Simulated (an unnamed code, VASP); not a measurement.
One calculation of ZnGe2, two programs

```
Zn Ge
1.0
     0.00000    3.94822    3.94822
     3.94822    0.00000    3.94822
     3.94822    3.94822    0.00000
Zn Ge
2 4
Direct
  0.50000 0.50000 0.50000
  0.75000 0.75000 0.75000
  0.12500 0.12500 0.12500
  0.62500 0.12500 0.12500
  0.12500 0.12500 0.62500
  0.12500 0.62500 0.12500
```

Alike in both runs: task relaxation of cell and atoms; functional PBE; k mesh 8 × 8 × 8; occupations gaussian, width 0.1 eV; no spin polarisation.

|  | VASP | unnamed code |
| --- | --- | --- |
| version | VASP 6.6.1 | unnamed code |
| potentials or method | VASP PAW PBE potentials, release 64 (Zn, Ge_d) | scalar-relativistic, plane waves, PAW |
| plane-wave cutoff (eV) | 600 | 420 |
| valence electrons in the cell | 80 | 80 |

|  | VASP | unnamed code | unnamed code less VASP |
| --- | --- | --- | --- |
| gap on the k mesh at the Fermi level, each at its own relaxed structure (eV) | none | none | - |
| relaxed volume (Å³/atom) | 20.01 | 19.97 | -0.040 |
| relaxed length of the cell vector where the two differ most in proportion (Å) | 5.538 | 5.534 | -0.0037 |

A gap of «none» marks a metal or a gap that the smearing closes.

Time and hardware:

- unnamed code: 35 s of wall time on 1 thread of an Arm Neoverse V1, started by `dft run input.yaml --threads 1 --pin off --max-ram 2560MiB --backend cpu --events-out ev --progress --plain --runs-dir out`.

Each time is that of a single run on a host shared with other jobs, which can slow it. The unnamed code's time covers its whole relaxation, of 3 steps. The unnamed code was a development build. These times show the scale of the cost.
